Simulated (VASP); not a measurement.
# B8N7 (a cell with a defect) in VASP: a series of runs, part 2 of 2

VASP 6.6.1. The steps go on from the part before.

### 3 Single point, LDA

INCAR reads:

```
PREC = Accurate ; ENCUT = 520
EDIFF = 1E-6 ; ISMEAR = 0
SIGMA = 0.05 ; LREAL = Auto
LASPH = True ; NELM = 80
ALGO = Normal ; ISIF = 2
LWAVE = False ; LCHARG = False
NBANDS = 42 ; NELECT = 56.0
```

KPOINTS reads:

```
regular mesh
0
Gamma
  6 6 6
```

POSCAR reads:

```
B8N7
1.0
   -1.2613598139     -2.1847392842      4.1742962428
   -1.2613598139     -2.1847392842     -4.1742962428
    5.0454392554      0.0000000000      0.0000000000
B N
8 7
Direct
    0.8331929424      0.8334737243      0.1666666667
    0.8331929424      0.8334737243      0.6666666667
    0.3331929424      0.3334737243      0.1666666667
    0.3331929424      0.3334737243      0.6666666667
    0.4165262757      0.9168070576      0.8333333333
    0.4165262757      0.9168070576      0.3333333333
    0.9165262757      0.4168070576      0.8333333333
    0.9165262757      0.4168070576      0.3333333333
    0.6459737243      0.0206929424      0.6666666667
    0.2733979061      0.6481171242      0.0465150303
    0.1459737243      0.5206929424      0.6666666667
    0.2293070576      0.1040262757      0.8333333333
    0.2293070576      0.1040262757      0.3333333333
    0.7293070576      0.6040262757      0.8333333333
    0.7293070576      0.6040262757      0.3333333333
```

Potentials or basis: VASP PAW LDA potentials, release 64 (B, N).

Run with:

```sh
> cat potpaw_LDA.64/B/POTCAR potpaw_LDA.64/N/POTCAR > POTCAR
> mpirun -np 1 vasp_std > vasp.out
```

OUTCAR:

```text
PREC = Accurate
   ENCUT = 520
   EDIFF = 1E-6
   ISMEAR = 0
   LREAL = Auto
   LASPH = True
   NELM = 80
   ISIF = 2
   NELECT = 56.0

 ion  position               nearest neighbor table
   1  0.833  0.833  0.167-  13 1.55  15 1.55  14 1.55
   2  0.833  0.833  0.667-  12 1.55  14 1.55  15 1.55   9 1.56
   3  0.333  0.333  0.167-  15 1.55  13 1.55  12 1.55  10 1.90
   4  0.333  0.333  0.667-  14 1.55  12 1.55  13 1.55  11 1.56
   5  0.417  0.917  0.833-  11 1.55   9 1.55  12 1.56  10 1.90
   6  0.417  0.917  0.333-  10 1.39   9 1.55  13 1.56
   7  0.917  0.417  0.833-  10 1.43   9 1.55  11 1.55  14 1.56
   8  0.917  0.417  0.333-  11 1.55  15 1.56
   9  0.646  0.021  0.667-   7 1.55   5 1.55   6 1.55   2 1.56
  10  0.273  0.648  0.047-   6 1.39   7 1.43  11 1.69   3 1.90   5 1.90
  11  0.146  0.521  0.667-   5 1.55   7 1.55   8 1.55   4 1.56  10 1.69
  12  0.229  0.104  0.833-   2 1.55   4 1.55   3 1.55   5 1.56
  13  0.229  0.104  0.333-   1 1.55   3 1.55   4 1.55   6 1.56
  14  0.729  0.604  0.833-   4 1.55   2 1.55   1 1.55   7 1.56
[... 1257 lines left out ...]

  FORCE on cell =-STRESS in cart. coord.  units (eV):
  Direction    XX          YY          ZZ          XY          YZ          ZX
  --------------------------------------------------------------------------------------
  -------------------------------------------------------------------------------------
  Total      -31.5502436    -29.9912810    -35.6736588     -2.5360305     -1.7717920     -3.0088191
  in kB     -549.2896771   -522.1481409   -621.0783271    -44.1522864    -30.8468951    -52.3835346
  external PRESSURE =    -564.1720483 kB  Pullay stress =       0.0000000 kB

 VOLUME and BASIS-vectors are now :
 -----------------------------------------------------------------------------
  energy-cutoff  :      520.00
  volume of cell :       92.03
      direct lattice vectors                 reciprocal lattice vectors
    -1.261359814 -2.184739284  4.174296243     0.000000000 -0.228860260  0.119780670
    -1.261359814 -2.184739284 -4.174296243     0.000000000 -0.228860260 -0.119780670
     5.045439255  0.000000000  0.000000000     0.198198799 -0.114430130  0.000000000

 POSITION                                       TOTAL-FORCE (eV/Angst)
 -----------------------------------------------------------------------------------
     -1.26136     -3.64123     -0.00117        -0.779998      0.205426      3.944923
      1.26136     -3.64123     -0.00117         0.732386     -0.396357      0.725390
      0.00000     -1.45649     -0.00117        -2.398919     -0.564370      2.349877
      2.52272     -1.45649     -0.00117        -0.095356     -0.070911      1.421738
      2.52272     -2.91299     -2.08832        -2.550437      0.256980     -2.741683
     -0.00000     -2.91299     -2.08832         1.762967     -1.754195     -3.765130
      2.52272     -2.91299      2.08598        -1.698635      2.391886     -3.585367
     -0.00000     -2.91299      2.08598         2.101075     -0.179580     -3.755958
      2.52272     -1.45649      2.61011         0.477634     -0.132444      1.349798
     -0.92767     -2.01327     -1.56419         6.325822      0.110758      2.217229
      2.52272     -1.45649     -1.56419        -4.598418      0.804994      2.535410
      3.78408     -0.72825      0.52296         0.827012     -0.103206      1.089801
      1.26136     -0.72825      0.52296         0.061731     -0.427877     -2.046760
      2.52272     -2.91299      0.52296         0.628407      0.070913     -1.310640
     -0.00000     -2.91299      0.52296        -0.795271     -0.212018      1.571372
 -----------------------------------------------------------------------------------
    total drift:                               -0.001460     -0.000800      0.001651

  FREE ENERGIE OF THE ION-ELECTRON SYSTEM (eV)
  ---------------------------------------------------
  free  energy   TOTEN  =      -154.5715441627 eV

  energy  without entropy=     -154.5681085620  energy(sigma->0) =     -154.56982636
```

OSZICAR:

```text
N       E                     dE             d eps       ncg     rms          rms(c)
DAV:   1     0.166807343133E+03    0.16681E+03   -0.29517E+04  9408   0.129E+03
DAV:   2    -0.147998889687E+03   -0.31481E+03   -0.30045E+03 11554   0.279E+02
DAV:   3    -0.162762008359E+03   -0.14763E+02   -0.14650E+02 12104   0.598E+01
DAV:   4    -0.162896409741E+03   -0.13440E+00   -0.13420E+00 12096   0.583E+00
DAV:   5    -0.162897875917E+03   -0.14662E-02   -0.14656E-02 12224   0.573E-01    0.182E+01
DAV:   6    -0.155539105481E+03    0.73588E+01   -0.32075E+01 11230   0.204E+01    0.851E+00
DAV:   7    -0.154834929367E+03    0.70418E+00   -0.32508E+00 12048   0.896E+00    0.521E+00
DAV:   8    -0.154628684681E+03    0.20624E+00   -0.66209E-01 11416   0.368E+00    0.291E+00
DAV:   9    -0.154575553079E+03    0.53132E-01   -0.21483E-01 11552   0.216E+00    0.474E-01
DAV:  10    -0.154572225469E+03    0.33276E-02   -0.20411E-02 11544   0.752E-01    0.236E-01
DAV:  11    -0.154571669844E+03    0.55563E-03   -0.47267E-03 11560   0.343E-01    0.124E-01
DAV:  12    -0.154571555381E+03    0.11446E-03   -0.51385E-04 11376   0.113E-01    0.422E-02
DAV:  13    -0.154571545340E+03    0.10042E-04   -0.10304E-04 11632   0.549E-02    0.219E-02
DAV:  14    -0.154571544506E+03    0.83332E-06   -0.11577E-05 11592   0.168E-02    0.142E-02
DAV:  15    -0.154571544163E+03    0.34368E-06   -0.26541E-06  8848   0.844E-03
   1 F= -.15457154E+03 E0= -.15456983E+03  d E =-.343560E-02
```

stdout:

```text
POSCAR found type information on POSCAR B N
 POSCAR found :  2 types and      15 ions
 scaLAPACK will be used
 LDA part: xc-table for (Slater(with rela. corr.)+CA(PZ))
 , standard interpolation
 POSCAR, INCAR and KPOINTS ok, starting setup
 FFT: planning ... GRIDC
 FFT: planning ... GRID_SOFT
 FFT: planning ... GRID
 WAVECAR not read
 entering main loop
 the old and the new charge density differ
 old charge density:    59.00000 new   56.00000
    0.182E+01
```

It took 14 min on 1 thread of Intel Xeon Platinum 8259CL at 2.50GHz (Skylake/Cascade Lake), shared host; peak memory 0.36 GiB.

What came out:

```yaml
Free_energy: -154.5715 eV
Largest_force: 6.704 eV/Å
```

Forces on the atoms (eV/Å):
```
B   -0.780  0.205  3.945
B    0.732 -0.396  0.725
B   -2.399 -0.564  2.350
B   -0.095 -0.071  1.422
B   -2.550  0.257 -2.742
B    1.763 -1.754 -3.765
B   -1.699  2.392 -3.585
B    2.101 -0.180 -3.756
N    0.478 -0.132  1.350
N    6.326  0.111  2.217
N   -4.598  0.805  2.535
N    0.827 -0.103  1.090
N    0.062 -0.428 -2.047
N    0.628  0.071 -1.311
N   -0.795 -0.212  1.571
```

Levels at points of the mesh, in eV from the Fermi level:
| k point | band 26 | band 27 | band 28 | band 29 | band 30 | band 31 |
| --- | --- | --- | --- | --- | --- | --- |
| (0.00, 0.00, 0.00) | -0.28 | -0.15 | 0.27 | 1.10 | 2.19 | 5.33 |
| (0.50, 0.00, 0.00) | -1.45 | -0.89 | -0.05 | 0.35 | 2.53 | 4.19 |
| (0.00, 0.50, 0.50) | -1.52 | -1.24 | -0.39 | 1.25 | 2.30 | 3.63 |
| (0.00, 0.50, 0.00) | -1.41 | -1.07 | -0.03 | 0.43 | 2.58 | 4.13 |
| (0.50, 0.00, 0.50) | -1.52 | -1.15 | -0.47 | 1.18 | 2.24 | 3.88 |
| (0.50, 0.50, 0.00) | -0.64 | -0.03 | 0.00 | 1.08 | 2.14 | 3.28 |
| (0.00, 0.00, 0.50) | -0.97 | -0.50 | -0.19 | -0.14 | 1.32 | 4.69 |
| (0.50, 0.50, 0.50) | -1.70 | -1.21 | -0.82 | -0.02 | 1.76 | 3.41 |

Caveat: the cell carries a net charge on a neutralising background, which shifts energy and pressure; the cell differs from its parent crystal (atoms taken out, atom 10 moved 0.375 of the way to it and -0.525 Å across, host rigid); the cell is charged against a uniform background, so pressure and absolute levels hang on convention.

### 4 Single point, LDA

INCAR reads:

```
SYSTEM = B8N7
PREC     = Accurate       ! precision mode
ENCUT    = 520            ! plane-wave cutoff, eV
EDIFF    = 1E-6           ! SCF threshold, eV
ISMEAR   = 0              ! smearing method
SIGMA    = 0.05           ! smearing width, eV
LREAL    = Auto         
LASPH    = .True.         ! aspherical terms in the spheres
NELM     = 80             ! most SCF steps
ALGO     = Normal         ! electronic algorithm
ISIF     = 2              ! what is computed and relaxed
LWAVE    = .False.        ! write WAVECAR
LCHARG   = .False.        ! write CHGCAR
GGA      = CA             ! functional
NBANDS   = 42             ! bands
NELECT   = 56.0
```

KPOINTS reads:

```
Automatic mesh
0
Gamma
  6 6 6
  0 0 0
```

POSCAR, as its differences from that of step 3:

```diff
@@ -17,3 +17,3 @@
     0.6459737243      0.0206929424      0.6666666667
-    0.2733979061      0.6481171242      0.0465150303
+    0.2709737243      0.6456929424      0.1666666667
     0.1459737243      0.5206929424      0.6666666667
```

Potentials or basis: VASP PAW LDA potentials, release 64 (B, N).

Run with:

```sh
> cat potpaw_LDA.64/B/POTCAR potpaw_LDA.64/N/POTCAR > POTCAR
> mpirun -np 1 vasp_std > vasp.out
```

OUTCAR:

```text
SYSTEM = B8N7
   PREC = Accurate
   ENCUT = 520
   EDIFF = 1E-6
   ISMEAR = 0
   LREAL = Auto
   LASPH = .True.
   NELM = 80
   ISIF = 2
   GGA = CA
   NELECT = 56.0

 ion  position               nearest neighbor table
   1  0.833  0.833  0.167-  13 1.55  15 1.55  14 1.55
   2  0.833  0.833  0.667-  12 1.55  14 1.55  15 1.55   9 1.56
   3  0.333  0.333  0.167-  15 1.55  13 1.55  12 1.55  10 1.69
   4  0.333  0.333  0.667-  14 1.55  12 1.55  13 1.55  11 1.56
   5  0.417  0.917  0.833-  11 1.55   9 1.55  12 1.56
   6  0.417  0.917  0.333-  10 1.10   9 1.55  13 1.56
   7  0.917  0.417  0.833-   9 1.55  11 1.55  14 1.56  10 1.67
   8  0.917  0.417  0.333-  11 1.55  15 1.56
   9  0.646  0.021  0.667-   7 1.55   5 1.55   6 1.55   2 1.56
  10  0.271  0.646  0.167-   6 1.10   7 1.67   3 1.69
  11  0.146  0.521  0.667-   5 1.55   7 1.55   8 1.55   4 1.56
  12  0.229  0.104  0.833-   2 1.55   4 1.55   3 1.55   5 1.56
  13  0.229  0.104  0.333-   1 1.55   3 1.55   4 1.55   6 1.56
  14  0.729  0.604  0.833-   4 1.55   2 1.55   1 1.55   7 1.56
  15  0.729  0.604  0.333-   3 1.55   1 1.55   2 1.55   8 1.56

  LATTYP: Found a face centered orthorhombic cell.
 ALAT       =     5.0454392554
 B/A-ratio  =     1.6546810026
 C/A-ratio  =     1.7320508075

  Lattice vectors:

 A1 = (   3.7840794415,  -2.1847392842,  -4.1742962428)
 A2 = (   2.5227196276,  -4.3694785684,   0.0000000000)
 A3 = (  -1.2613598139,  -2.1847392842,  -4.1742962428)

Analysis of symmetry for initial positions (statically):
=====================================================================
 Subroutine PRICEL returns:
 Original cell was already a primitive cell.

 Routine SETGRP: Setting up the symmetry group for a
 face centered orthorhombic supercell.

 Subroutine GETGRP returns: Found  1 space group operations
 (whereof  1 operations were pure point group operations)
 out of a pool of  8 trial point group operations.

[... 175 lines left out ...]
 maximum number of plane-waves:      2504
   NGX = 19   NGY = 19   NGZ = 19

 number of electron      55.9999998 magnetization

 Free energy of the ion-electron system (eV)
  ---------------------------------------------------
  ext. energy  EPLUGINS =         0.00000000
  ---------------------------------------------------
  free energy    TOTEN  =      -154.50042227 eV

  energy without entropy =     -154.49547859  energy(sigma->0) =     -154.49795043

 E-fermi :   6.1549     XC(G=0): -12.5884

 val. band max:        6.1545389158   @ k =   0.5000   0.5000   0.3333
 cond. band min:       6.1564217221   @ k =   0.5000  -0.3333  -0.1667
 fundamental gap:      0.0018828063
 Fermi energy:         6.1548545850

 k-point     1 :       0.0000    0.0000    0.0000
  band No.  band energies     occupation
      1     -12.8347      2.00000
      2      -9.4663      2.00000
      3      -8.9807      2.00000
      4      -8.3574      2.00000
      5      -8.2717      2.00000
      6      -7.8336      2.00000
[... 1021 lines left out ...]
     39      16.2350      0.00000
     40      16.6863      0.00000

 [... further k-points ...]

 [bands above 40 left out]

------------------------ aborting loop because EDIFF is reached ----------------------------------------

  FORCE on cell =-STRESS in cart. coord.  units (eV):
  Direction    XX          YY          ZZ          XY          YZ          ZX
  --------------------------------------------------------------------------------------
  -------------------------------------------------------------------------------------
  Total      -32.2574886    -17.0723643    -31.7252470     -7.4511329      9.8736609     -5.1892814
  in kB     -561.6028108   -297.2298271   -552.3364845   -129.7242082    171.9004165    -90.3453781
  external PRESSURE =    -470.3897074 kB  Pullay stress =       0.0000000 kB

 VOLUME and BASIS-vectors are now :
 -----------------------------------------------------------------------------
  energy-cutoff  :      520.00
  volume of cell :       92.03
      direct lattice vectors                 reciprocal lattice vectors
    -1.261359814 -2.184739284  4.174296243     0.000000000 -0.228860260  0.119780670
    -1.261359814 -2.184739284 -4.174296243     0.000000000 -0.228860260 -0.119780670
     5.045439255  0.000000000  0.000000000     0.198198799 -0.114430130  0.000000000

 POSITION                                       TOTAL-FORCE (eV/Angst)
 -----------------------------------------------------------------------------------
     -1.26136     -3.64123     -0.00117        -0.555190      0.214141      4.444217
      1.26136     -3.64123     -0.00117         0.377137      0.033114      0.406964
      0.00000     -1.45649     -0.00117        -1.345190     -1.436186      0.305620
      2.52272     -1.45649     -0.00117         0.067548     -0.252339      0.178831
      2.52272     -2.91299     -2.08832        -3.596976      1.668097     -2.069361
     -0.00000     -2.91299     -2.08832         9.760200    -21.452094    -14.645240
      2.52272     -2.91299      2.08598        -0.986516     -1.432289     -0.890733
     -0.00000     -2.91299      2.08598         2.172842     -2.853350     -2.502664
      2.52272     -1.45649      2.61011         2.137410     -1.943915      0.805257
     -0.31534     -2.00268     -1.56419        -6.728922     27.997826     14.204281
      2.52272     -1.45649     -1.56419        -2.104765      0.966132      0.918133
      3.78408     -0.72825      0.52296         1.174111     -0.475517      0.917907
      1.26136     -0.72825      0.52296        -0.395905     -0.342213     -2.951491
      2.52272     -2.91299      0.52296         1.079059     -0.443786     -1.157645
     -0.00000     -2.91299      0.52296        -1.054843     -0.247621      2.035923
 -----------------------------------------------------------------------------------
    total drift:                               -0.001244      0.000498      0.002742

  FREE ENERGIE OF THE ION-ELECTRON SYSTEM (eV)
  ---------------------------------------------------
  free  energy   TOTEN  =      -154.5004222716 eV

  energy  without entropy=     -154.4954785880  energy(sigma->0) =     -154.49795043
```

stdout:

```text
POSCAR found type information on POSCAR B N
 POSCAR found :  2 types and      15 ions
 scaLAPACK will be used
 LDA part: xc-table for (Slater(with rela. corr.)+CA(PZ))
 , standard interpolation
 POSCAR, INCAR and KPOINTS ok, starting setup
 FFT: planning ... GRIDC
 FFT: planning ... GRID_SOFT
 FFT: planning ... GRID
 WAVECAR not read
 entering main loop
 the old and the new charge density differ
 old charge density:    59.00000 new   56.00000
    0.200E+01
```

Run time: 13 min. Hardware: 1 thread of Intel Xeon Platinum 8259CL at 2.50GHz (Skylake/Cascade Lake), shared host; peak memory 0.36 GiB.

What came out:

```
Free energy   : -154.5004 eV
Largest force : 32.108 eV/Å
```

Forces on the atoms (eV/Å):
```
B    -0.555   0.214   4.444
B     0.377   0.033   0.407
B    -1.345  -1.436   0.306
B     0.068  -0.252   0.179
B    -3.597   1.668  -2.069
B     9.760 -21.452 -14.645
B    -0.987  -1.432  -0.891
B     2.173  -2.853  -2.503
N     2.137  -1.944   0.805
N    -6.729  27.998  14.204
N    -2.105   0.966   0.918
N     1.174  -0.476   0.918
N    -0.396  -0.342  -2.951
N     1.079  -0.444  -1.158
N    -1.055  -0.248   2.036
```

Caveat: the cell carries a net charge on a neutralising background, which shifts energy and pressure; the cell differs from its parent crystal (atoms taken out, atom 10 moved 0.250 of the way to it and +0.000 Å across, host rigid); the cell is charged against a uniform background, so pressure and absolute levels hang on convention.
